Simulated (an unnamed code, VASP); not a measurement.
One calculation of Na, two programs

Contents of INCAR:

```
SYSTEM = Na
  PREC = Accurate
  ENCUT = 500
  EDIFF = 1E-7
  ISMEAR = 0
  SIGMA = 0.1
  LREAL = .FALSE.
  LASPH = .TRUE.
  NELM = 120
  ALGO = Normal
  ISIF = 3
  LWAVE = .FALSE.
  LCHARG = .FALSE.
  GGA = PE
  IVDW = 12
  IBRION = 2
  NSW = 80
  EDIFFG = -0.01
  GGA_COMPAT = .FALSE.
  NELMIN = 4
```

Contents of KPOINTS:

```
Automatic mesh
0
G
  14 14 14
  0 0 0
```

Contents of POSCAR:

```
Na
1.0
    0.0000000000      2.6873707319      2.6873707319
    2.6873707319      0.0000000000      2.6873707319
    2.6873707319      2.6873707319      0.0000000000
Na
1
Direct
    0.0000000000      0.0000000000      0.0000000000
```

Input for the unnamed code:

```yaml
crystal:
  lattice:
    - [0.0, 2.6873707319, 2.6873707319]
    - [2.6873707319, 0.0, 2.6873707319]
    - [2.6873707319, 2.6873707319, 0.0]
  atoms:
    - { symbol: Na, position: [0.0, 0.0, 0.0] }
basis:
  ecutwfc: 420
kpoints:
  mp_grid: { grid: [14, 14, 14] }
hamiltonian:
  xc: pbe
  dispersion: d3bj
scf:
  occupations: { method: gaussian, width: 0.1 }
output:
  forces: true
  stress: true
  eigenvalues: true
relax:
  adjacent_minimum: "off"
  f_tol: 0.01
  max_steps: 60
  cell: { stress_tol: 0.1 }
```

Alike in both runs: task relaxation of cell and atoms; functional PBE; dispersion D3(BJ); k mesh 14 × 14 × 14; occupations gaussian, width 0.1 eV; no spin polarisation.

```csv
,VASP,unnamed code
version,VASP 6.6.1,unnamed code
potentials or method,"VASP PAW PBE potentials, release 64 (Na_pv)","scalar-relativistic, plane waves, PAW"
plane-wave cutoff (eV),500,420
valence electrons in the cell,7,9
```

```tsv
	VASP	unnamed code	unnamed code less VASP
gap on the k mesh at the Fermi level, each at its own relaxed structure (eV)	none	none	-
relaxed volume (Å³/atom)	33.89	34.09	+0.199
relaxed length of the cell vector where the two differ most in proportion (Å)	3.633	3.640	+0.0071
```

A gap of «none» marks a metal or a gap that the smearing closes. VASP's potentials hold 7 valence electrons a cell and the unnamed code's 9, so a difference there can come from the potentials and not from the codes.

Run times:

- unnamed code: 18 s of wall time on 1 thread (processor not recorded), started by `dft run input.yaml --threads 1 --pin off --max-ram 1331MiB --backend cpu --events-out ev --progress --plain --runs-dir out`.

Each time is that of a single run on a shared host, so it is rough. The unnamed code's time covers its whole relaxation, of 5 steps. The unnamed code was a development build. These times show the scale of the cost.
